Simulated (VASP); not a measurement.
# MgSnO2 (P4_2/mmc) in VASP: a series of runs

The runs below take MgSnO2 through single point, with PBE.

Everything below comes from runs of VASP 6.6.1. Logs are shortened: lines on timing, memory, paths and dates and some standing lists are left out, and cuts for length are marked.

### Step 1. The cell of the first run

It takes space group P4_2/mmc (No. 131, tetragonal). The conventional cell has a = 5.172 Å, b = 5.172 Å, c = 7.085 Å, α = 90.00°, β = 90.00°, γ = 90.00°. Mg (site symmetry mmm) has 2 O at 1.77 Å within 2.4 Å. Within 3.4 Å of Sn (site symmetry mmm) lie 2 Mg at 2.59 Å and 8 O at 3.13 Å. Within 4.1 Å of O (site symmetry -4m2) lie 4 Sn at 3.13 Å and 6 O at 3.54 to 3.66 Å and 8 Mg at 4.06 Å. Within 2.4 Å of O (site symmetry -4m2) lie 2 Mg at 1.77 Å.

### Step 2. Single point, PBE

INCAR reads:

```
SYSTEM = MgSnO2
  ALGO = Normal
  EDIFF = 1E-6
  ENCUT = 840
  GGA = PE
  GGA_COMPAT = .FALSE.
  ISIF = 2
  ISMEAR = 0
  LASPH = .TRUE.
  LCHARG = .FALSE.
  LREAL = .FALSE.
  LWAVE = .FALSE.
  NBANDS = 46
  NELM = 120
  PREC = Accurate
  SIGMA = 0.2
```

KPOINTS reads:

```
k-points
0
G
  4 4 4
  0 0 0
```

POSCAR reads:

```
MgSnO2
1.0
    5.1719412337      0.0000000000      0.0000000000
    0.0000000000      5.1719412337      0.0000000000
    0.0000000000      0.0000000000      7.0850950958
Mg Sn O
2 2 4
Direct
    0.5000000000      0.5000000000      0.0000000000
    0.5000000000      0.5000000000      0.5000000000
    0.0000000000      0.5000000000      0.5000000000
    0.5000000000      0.0000000000      0.0000000000
    0.0000000000      0.0000000000      0.2500000000
    0.0000000000      0.0000000000      0.7500000000
    0.5000000000      0.5000000000      0.2500000000
    0.5000000000      0.5000000000      0.7500000000
```

Potentials or basis: VASP PAW PBE potentials, release 64 (Mg_sv, Sn_d, O).

Launch:

```bash
$ cat potpaw_PBE.64/Mg_sv/POTCAR potpaw_PBE.64/Sn_d/POTCAR potpaw_PBE.64/O/POTCAR > POTCAR
$ mpirun -np 1 vasp_std > vasp.out
```

OUTCAR:

```text
SYSTEM = MgSnO2
   EDIFF = 1E-6
   ENCUT = 840
   GGA = PE
   ISIF = 2
   ISMEAR = 0
   LASPH = .TRUE.
   LREAL = .FALSE.
   NELM = 120
   PREC = Accurate

 ion  position               nearest neighbor table
   1  0.500  0.500  0.000-   7 1.77   8 1.77   4 2.59   4 2.59
   2  0.500  0.500  0.500-   7 1.77   8 1.77   3 2.59   3 2.59
   3  0.000  0.500  0.500-   2 2.59   2 2.59
   4  0.500  0.000  0.000-   1 2.59   1 2.59
   5  0.000  0.000  0.250-
   6  0.000  0.000  0.750-
   7  0.500  0.500  0.250-   1 1.77   2 1.77
   8  0.500  0.500  0.750-   1 1.77   2 1.77

  LATTYP: Found a simple tetragonal cell.
 ALAT       =     5.1719412337
 C/A-ratio  =     1.3699102089

  Lattice vectors:

 A1 = (   5.1719412337,   0.0000000000,   0.0000000000)
 A2 = (   0.0000000000,   5.1719412337,   0.0000000000)
 A3 = (   0.0000000000,   0.0000000000,   7.0850950958)

Analysis of symmetry for initial positions (statically):
=====================================================================
 Subroutine PRICEL returns:
 Original cell was already a primitive cell.

 Routine SETGRP: Setting up the symmetry group for a
 simple tetragonal supercell.

 Subroutine GETGRP returns: Found 16 space group operations
 (whereof  8 operations were pure point group operations)
 out of a pool of 16 trial point group operations.

The static configuration has the point symmetry D_2h.
 The point group associated with its full space group is D_4h.

Analysis of symmetry for dynamics (positions and initial velocities):
=====================================================================
 Subroutine PRICEL returns:
 Original cell was already a primitive cell.

 Routine SETGRP: Setting up the symmetry group for a
 simple tetragonal supercell.

 Subroutine GETGRP returns: Found 16 space group operations
 (whereof  8 operations were pure point group operations)
 out of a pool of 16 trial point group operations.

The dynamic configuration has the point symmetry D_2h.
 The point group associated with its full space group is D_4h.

 Subroutine INISYM returns: Found 16 space group operations
 (whereof  8 operations are pure point group operations),
 and found     1 'primitive' translations

----------------------------------------------------------------------------------------

                                     Primitive cell

  volume of cell :     189.5190

  direct lattice vectors                    reciprocal lattice vectors
     5.171941234  0.000000000  0.000000000     0.193350998  0.000000000  0.000000000
     0.000000000  5.171941234  0.000000000     0.000000000  0.193350998  0.000000000
     0.000000000  0.000000000  7.085095096     0.000000000  0.000000000  0.141141366

  length of vectors
     5.171941234  5.171941234  7.085095096     0.193350998  0.193350998  0.141141366

  position of ions in fractional coordinates (direct lattice)
     0.500000000  0.500000000  0.000000000
     0.500000000  0.500000000  0.500000000
     0.000000000  0.500000000  0.500000000
     0.500000000  0.000000000  0.000000000
     0.000000000  0.000000000  0.250000000
     0.000000000  0.000000000  0.750000000
     0.500000000  0.500000000  0.250000000
     0.500000000  0.500000000  0.750000000

  ion indices of the primitive-cell ions
   primitive index   ion index
                 1           1
                 2           2
                 3           3
                 4           4
                 5           5
                 6           6
                 7           7
                 8           8

----------------------------------------------------------------------------------------

 KPOINTS: k-points

Automatic generation of k-mesh.
 Grid dimensions read from file:
 generate k-points for:    4    4    4

 Generating k-lattice:

  Cartesian coordinates                     Fractional coordinates (reciprocal lattice)
     0.048337750  0.000000000  0.000000000     0.250000000  0.000000000  0.000000000
     0.000000000  0.048337750  0.000000000     0.000000000  0.250000000  0.000000000
     0.000000000  0.000000000  0.035285341     0.000000000  0.000000000  0.250000000

  Length of vectors
     0.048337750  0.048337750  0.035285341

  Shift w.r.t. Gamma in fractional coordinates (k-lattice)
     0.000000000  0.000000000  0.000000000

 Subroutine IBZKPT returns following result:
 ===========================================

 Found     18 irreducible k-points:

 Following reciprocal coordinates:
            Coordinates               Weight
  0.000000  0.000000  0.000000      1.000000
  0.250000  0.000000  0.000000      4.000000
  0.500000  0.000000  0.000000      2.000000
  0.250000  0.250000  0.000000      4.000000
  0.500000  0.250000  0.000000      4.000000
  0.500000  0.500000  0.000000      1.000000
[... 10 lines left out ...]
  0.500000  0.250000  0.500000      4.000000
  0.500000  0.500000  0.500000      1.000000
   k-points           NKPTS =     18   k-points in BZ     NKDIM =     18   number of bands    NBANDS=     46
   number of dos      NEDOS =    301   number of ions     NIONS =      8
   total plane-waves  NPLWV = 175000
   dimension x,y,z NGX =    50 NGY =   50 NGZ =   70
   dimension x,y,z NGXF=   100 NGYF=  100 NGZF=  140
   ions per type =               2   2   4
   NGX,Y,Z   is equivalent  to a cutoff of  16.07, 16.07, 16.42 a.u.
   NGXF,Y,Z  is equivalent  to a cutoff of  32.14, 32.14, 32.85 a.u.
 SYSTEM =  MgSnO2
   PREC   = accura    normal or accurate (medium, high low for compatibility)
   ISTART =      0    job   : 0-new  1-cont  2-samecut
   ICHARG =      2    charge: 1-file 2-atom 10-const
   ISPIN  =      1    spin polarized calculation?
   LNONCOLLINEAR =      F non collinear calculations
   LSORBIT =      F    spin-orbit coupling
   LASPH  =      T    aspherical Exc in radial PAW
   ENCUT  =  840.0 eV  61.74 Ry    7.86 a.u.  12.22 12.22 16.74*2*pi/ulx,y,z
   NELM   =    120;   NELMIN=  2; NELMDL= -5     # of ELM steps
   EDIFF  = 0.1E-05   stopping-criterion for ELM
   LREAL  =      F    real-space projection
   EDIFFG = 0.1E-04   stopping-criterion for IOM
   NSW    =      0    number of steps for IOM
   IBRION =     -1    ionic relax: 0-MD 1-quasi-New 2-CG
   NFREE  =      0    steps in history (QN), initial steepest desc. (CG)
   ISIF   =      2    stress and relaxation
   ISYM   =      2    0-nonsym 1-usesym 2-fastsym
   POTIM  = 0.5000    time-step for ionic-motion
   TEBEG  =    0.0;   TEEND  =   0.0 temperature during run
   PSTRESS=    0.0 pullay stress
   NELECT =      72.0000    total number of electrons
   NUPDOWN=      -1.0000    fix difference up-down
   EMIN   =  10.00;   EMAX   =-10.00  energy-range for DOS
   EFERMI =   0.00;   METHOD = LEGACY
   ISMEAR =     0;   SIGMA  =   0.20  broadening in eV -4-tet -1-fermi 0-gaus
   EFERMI_NEDOS =   21; number of points for ismear=-14 and -15
   IALGO  =     38    algorithm
   IMIX   =      4    mixing-type and parameters
     AMIX     =   0.40;   BMIX     =  1.00
     AMIX_MAG =   1.60;   BMIX_MAG =  1.00
  volume/ion in A,a.u.               =      23.69       159.87
  Fermi-wavevector in a.u.,A,eV,Ry     =   1.185682  2.240613 19.127623  1.405841
  Thomas-Fermi vector in A             =   2.321870
   LORBIT       =      0    0 simple, 1 ext, 2 COOP (PROOUT), +10 PAW based schemes
   GGA     = PE    functional components
   LHFCALC =     F    Hartree Fock is set to
   AEXX    =    0.0000 exact exchange contribution
   IVDW    =     0    specifies the selected vdW correction
   LEPSILON=     F    determine dielectric tensor
   LRPA    =     F    only Hartree local field effects (RPA)
 non-spin polarized calculation
 Gauss-broadening in eV      SIGMA  =   0.20
  energy-cutoff  :      840.00
  volume of cell :      189.52
 maximum number of plane-waves:     10562
 NGX is ok and might be reduce to    50

 number of electron      72.0000023 magnetization

 Free energy of the ion-electron system (eV)
  ---------------------------------------------------
  ext. energy  EPLUGINS =         0.00000000
  ---------------------------------------------------
  free energy    TOTEN  =       -30.73840256 eV

  energy without entropy =      -30.59139639  energy(sigma->0) =      -30.66489947

 E-fermi :   0.9344     XC(G=0):  -7.9144

 val. band max:        0.9183680442   @ k =   0.5000   0.2500   0.2500
 cond. band min:       0.9346214681   @ k =   0.2500   0.2500   0.0000
 fundamental gap:      0.0162534239
 Fermi energy:         0.9344124507

 k-point     1 :       0.0000    0.0000    0.0000
  band No.  band energies     occupation
      1     -73.6104      2.00000
      2     -73.6101      2.00000
      3     -40.4916      2.00000
      4     -40.4916      2.00000
      5     -40.4299      2.00000
      6     -40.4299      2.00000
[... 38 lines left out ...]
     45       8.3110      0.00000
     46       8.5804      0.00000

 k-point     2 :       0.2500    0.0000    0.0000
  band No.  band energies     occupation
      1     -73.6105      2.00000
      2     -73.6102      2.00000
      3     -40.4922      2.00000
      4     -40.4916      2.00000
      5     -40.4299      2.00000
      6     -40.4299      2.00000
[... 38 lines left out ...]
     45       7.6559      0.00000
     46       8.1128      0.00000

 k-point     3 :       0.5000    0.0000    0.0000
  band No.  band energies     occupation
      1     -73.6104      2.00000
      2     -73.6102      2.00000
      3     -40.4928      2.00000
      4     -40.4916      2.00000
      5     -40.4299      2.00000
      6     -40.4299      2.00000
[... 38 lines left out ...]
     45       7.1167      0.00000
     46       7.3325      0.00000

 k-point     4 :       0.2500    0.2500    0.0000
  band No.  band energies     occupation
      1     -73.6104      2.00000
      2     -73.6101      2.00000
      3     -40.4922      2.00000
      4     -40.4922      2.00000
      5     -40.4299      2.00000
      6     -40.4299      2.00000
[... 626 lines left out ...]
     45       7.7197      0.00000
     46       7.7197      0.00000

 k-point    17 :       0.5000    0.2500    0.5000
  band No.  band energies     occupation
      1     -73.6103      2.00000
      2     -73.6103      2.00000
      3     -40.4928      2.00000
      4     -40.4922      2.00000
      5     -40.4300      2.00000
      6     -40.4300      2.00000
[... 38 lines left out ...]
     45       7.7273      0.00000
     46       8.9220      0.00000

 k-point    18 :       0.5000    0.5000    0.5000
  band No.  band energies     occupation
      1     -73.6103      2.00000
      2     -73.6103      2.00000
      3     -40.4928      2.00000
      4     -40.4928      2.00000
      5     -40.4300      2.00000
      6     -40.4300      2.00000
[... 38 lines left out ...]
     45       9.2002      0.00000
     46       9.2029      0.00000

------------------------ aborting loop because EDIFF is reached ----------------------------------------

  FORCE on cell =-STRESS in cart. coord.  units (eV):
  Direction    XX          YY          ZZ          XY          YZ          ZX
  --------------------------------------------------------------------------------------
  -------------------------------------------------------------------------------------
  Total       -0.0191301     -0.0191301      0.4718394     -0.0000000      0.0000000      0.0000000
  in kB       -0.1617240     -0.1617240      3.9888889     -0.0000000      0.0000000      0.0000000
  external PRESSURE =       1.2218137 kB  Pullay stress =       0.0000000 kB

 VOLUME and BASIS-vectors are now :
 -----------------------------------------------------------------------------
  energy-cutoff  :      840.00
  volume of cell :      189.52
      direct lattice vectors                 reciprocal lattice vectors
     5.171941234  0.000000000  0.000000000     0.193350998  0.000000000  0.000000000
     0.000000000  5.171941234  0.000000000     0.000000000  0.193350998  0.000000000
     0.000000000  0.000000000  7.085095096     0.000000000  0.000000000  0.141141366

 POSITION                                       TOTAL-FORCE (eV/Angst)
 -----------------------------------------------------------------------------------
      2.58597      2.58597      0.00000         0.000000      0.000000      0.000000
      2.58597      2.58597      3.54255         0.000000      0.000000      0.000000
      0.00000      2.58597      3.54255         0.000000      0.000000      0.000000
      2.58597      0.00000      0.00000         0.000000      0.000000      0.000000
      0.00000      0.00000      1.77127         0.000000     -0.000000     -0.000000
      0.00000      0.00000      5.31382         0.000000     -0.000000      0.000000
      2.58597      2.58597      1.77127         0.000000      0.000000      0.000000
      2.58597      2.58597      5.31382         0.000000      0.000000      0.000000
 -----------------------------------------------------------------------------------
    total drift:                                0.000000      0.000000     -0.000000

  FREE ENERGIE OF THE ION-ELECTRON SYSTEM (eV)
  ---------------------------------------------------
  free  energy   TOTEN  =       -30.7384025588 eV

  energy  without entropy=      -30.5913963870  energy(sigma->0) =      -30.66489947
```

Run time: 9.5 min. Hardware: 1 thread of Intel Xeon Platinum 8375C at 2.90GHz (Ice Lake), shared host; peak memory 0.6 GiB.

Results:

| Item | Value |
| --- | --- |
| Free energy | -30.7384 eV |
| Pressure | 0.1 GPa |
| Band gap on the k mesh | zero (bands 36 and 37 overlap by 0.17 eV) |

Stress tensor (GPa, compression positive):
```
-0.02  0.00  0.00
 0.00 -0.02  0.00
 0.00  0.00  0.40
```

Levels at points of the mesh, in eV from the Fermi level:
```csv
k point,band 34,band 35,band 36,band 37,band 38,band 39
"(0.00, 0.00, 0.00)",-0.31,-0.31,-0.08,0.71,0.71,1.08
"(0.50, 0.00, 0.00)",-0.60,-0.38,-0.02,0.18,0.87,1.98
"(0.50, 0.50, 0.00)",-0.51,-0.27,-0.27,0.04,0.66,1.13
"(0.00, 0.00, 0.50)",-0.41,-0.35,-0.35,0.96,0.96,1.39
"(0.50, 0.00, 0.50)",-0.49,-0.22,-0.10,0.24,0.94,1.92
"(0.50, 0.50, 0.50)",-0.58,-0.13,-0.13,-0.12,-0.12,2.27
```

Caveat: semilocal functionals underestimate gaps, and a narrow one can read as zero; spin-orbit coupling is left out, which moves the levels of the heavy elements.

### Step 3. Single point, PBE

This run uses another cell than the first one, of 15.78 Å³/atom.

INCAR reads:

```
ALGO = Normal
EDIFF = 1E-6
ENCUT = 840
GGA = PE
GGA_COMPAT = F
ISIF = 2
ISMEAR = 0
LASPH = T
LCHARG = T
LELF = T
LREAL = F
LVHAR = T
LWAVE = F
NBANDS = 46
NELM = 120
PREC = Accurate
SIGMA = 0.1
```

KPOINTS reads:

```
k-points
0
Gamma
  4 4 4
```

POSCAR, as its differences from that of step 2:

```diff
@@ -2,5 +2,5 @@
 1.0
-    5.1719412337      0.0000000000      0.0000000000
-    0.0000000000      5.1719412337      0.0000000000
-    0.0000000000      0.0000000000      7.0850950958
+    4.5387474600      0.0000000000      0.0000000000
+    0.0000000000      4.5387474600      0.0000000000
+    0.0000000000      0.0000000000      6.1295381700
 Mg Sn O
```

Potentials or basis: VASP PAW PBE potentials, release 64 (Mg_sv, Sn_d, O).

Launch:

```bash
$ cat potpaw_PBE.64/Mg_sv/POTCAR potpaw_PBE.64/Sn_d/POTCAR potpaw_PBE.64/O/POTCAR > POTCAR
$ mpirun -np 1 vasp_std > vasp.out
```

Wall time 4.3 min (1 thread of Intel Xeon 6975P-C (Granite Rapids), shared host); peak memory 0.45 GiB.

Results (log left out):

- Free energy: -24.6301 eV
- Pressure: 41.9 GPa
- Band gap on the k mesh: zero (bands 36 and 37 overlap by 0.32 eV)

Stress tensor (GPa, compression positive):
```
19.70  0.00  0.00
 0.00 19.70  0.00
 0.00  0.00 86.20
```

Levels at points of the mesh, in eV from the Fermi level:
```csv
k point,band 32,band 33,band 34,band 35,band 36,band 37,band 38,band 39,band 40,band 41
"(0.00, 0.00, 0.00)",-1.77,-0.99,-0.86,-0.86,-0.19,1.23,1.23,1.32,2.83,4.12
"(0.50, 0.00, 0.00)",-1.97,-1.23,-1.03,-0.76,-0.09,0.58,1.65,2.64,3.42,3.68
"(0.50, 0.50, 0.00)",-1.19,-1.19,-0.97,-0.58,-0.58,0.01,1.12,1.42,4.55,4.55
"(0.00, 0.00, 0.50)",-1.66,-1.07,-1.07,-0.67,-0.67,1.42,1.42,1.78,1.78,3.70
"(0.50, 0.00, 0.50)",-2.05,-1.88,-1.27,-0.27,-0.09,0.63,1.74,2.52,3.52,3.91
"(0.50, 0.50, 0.50)",-1.77,-1.33,-1.33,-0.15,-0.15,0.16,0.16,3.22,3.22,4.48
```

Caveat: the stress differs along the axes, from 20 to 86 GPa; semilocal functionals underestimate gaps, and a narrow one can read as zero; spin-orbit coupling is left out, which moves the levels of the heavy elements.

The gap in the log of VASP goes by the Fermi energy; the results here count the filled bands.